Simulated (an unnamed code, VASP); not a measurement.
LiF: VASP beside the unnamed code

```
Li F
1.0
     0.00000    1.97083    1.97083
     1.97083    0.00000    1.97083
     1.97083    1.97083    0.00000
Li F
1 1
Direct
  0.00000 0.00000 0.00000
  0.50000 0.50000 0.50000
```

Alike in both runs: task single point; functional PBE; k mesh 10 × 10 × 10; occupations gaussian, width 0.02 eV; no spin polarisation.

|  | VASP | unnamed code |
| --- | --- | --- |
| version | VASP 6.6.1 | unnamed code |
| potentials or method | VASP PAW PBE potentials, release 64 (Li_sv, F) | scalar-relativistic, plane waves, PAW |
| plane-wave cutoff (eV) | 750 | 600 |
| valence electrons in the cell | 10 | 10 |

|  | VASP | unnamed code | unnamed code less VASP |
| --- | --- | --- | --- |
| gap on the k mesh at the Fermi level (eV) | 9.68 | 9.69 | +0.008 |
| least direct gap on the mesh (eV) | 9.68 | 9.69 | +0.008 |
| pressure (GPa) | 7.0 | 7.7 | +0.73 |

How long it took:

- unnamed code: 1.2 s of wall time on 1 thread of an Arm Neoverse V2, started by `dft run input.yaml --threads 1 --pin off --max-ram 3072MiB --backend cpu --events-out ev --progress --plain --runs-dir out`.

Each time is that of a single run on a shared host, so it is rough. A run may also have computed things that aren't shown. The unnamed code was a development build.
